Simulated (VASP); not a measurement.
TiGa6: single point with PBE

The system is TiGa6.

```
Ti Ga
1.0
     6.05706    0.00000    0.00000
     0.00000    6.05706    0.00000
     0.00000    0.00000    6.05706
Ti Ga
1 6
Direct
  0.00000 0.00000 0.00000
  0.50000 0.50000 0.19556
  0.50000 0.50000 0.80444
  0.19556 0.50000 0.50000
  0.80444 0.50000 0.50000
  0.50000 0.19556 0.50000
  0.50000 0.80444 0.50000
```

The cell was generated, and may not be a known phase.

- Program: VASP 6.6.1
- Task: single point
- Functional: PBE
- Potentials or basis: VASP PAW PBE potentials, release 64 (Ti_sv, Ga_d)
- Cutoff: 500 eV
- k mesh: 3 × 3 × 3
- Occupations: gaussian, width 0.2 eV
- Spin: no spin polarisation
- Dipole correction: no
- Further INCAR settings: ALGO = Normal; EDIFF = 1e-06; NBANDS = 54

```
Pressure               : -0.6 GPa
Largest force          : 0.049 eV/Å
Band gap on the k mesh : zero (bands 45 and 46 overlap by 0.06 eV)
```

Forces on the atoms (eV/Å):
```
Ti   0.000  0.000  0.000
Ga   0.000  0.000 -0.049
Ga   0.000  0.000  0.049
Ga  -0.049  0.000  0.000
Ga   0.049  0.000  0.000
Ga   0.000 -0.049  0.000
Ga   0.000  0.049  0.000
```

Levels at points of the mesh, in eV from the Fermi level:
| k point | band 40 | band 41 | band 42 | band 43 | band 44 | band 45 | band 46 | band 47 | band 48 | band 49 |
| --- | --- | --- | --- | --- | --- | --- | --- | --- | --- | --- |
| (0.00, 0.00, 0.00) | -4.91 | -3.42 | -0.05 | -0.05 | -0.05 | 0.06 | 0.06 | 0.16 | 0.83 | 0.83 |

Run time: 68 s on 1 thread of Intel(R) Xeon(R) Processor (Emerald Rapids) (shared host), peak memory 0.32 GiB.
